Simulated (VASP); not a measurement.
# TiN: single point with LDA

TiN:

```
Ti N
1.0
     0.00000    2.08589    2.08589
     2.08589    0.00000    2.08589
     2.08589    2.08589    0.00000
Ti N
1 1
Direct
  0.00000 0.00000 0.00000
  0.50000 0.50000 0.50000
```

```
Program             : VASP 6.6.1
Task                : single point
Functional          : LDA
Potentials or basis : VASP PAW LDA potentials, release 64 (Ti_sv, N)
Cutoff              : 600 eV
k mesh              : 18 × 18 × 18
Occupations         : gaussian, width 0.1 eV
Spin                : no spin polarisation
```

```
Pressure               : 1.0 GPa
Band gap on the k mesh : zero (an odd number of electrons rules out a gap without spin polarisation)
```

Levels at points of the mesh, in eV from the Fermi level:
| k point | band 7 | band 8 | band 9 | band 10 | band 11 | band 12 |
| --- | --- | --- | --- | --- | --- | --- |
| (0.00, 0.00, 0.00) | -2.05 | -2.05 | -0.68 | -0.68 | -0.68 | 0.61 |
| (0.50, 0.00, 0.00) | -5.73 | -5.73 | 1.83 | 1.83 | 2.57 | 6.16 |
| (0.50, 0.50, 0.00) | -3.32 | -3.24 | -3.24 | 1.77 | 2.60 | 2.60 |

Run time: 36 s on 1 thread of Intel Xeon 8481C (shared host), peak memory 0.18 GiB.

Caveat: an odd number of electrons without spin polarisation forces a metal; a magnetic or distorted state may lie lower.
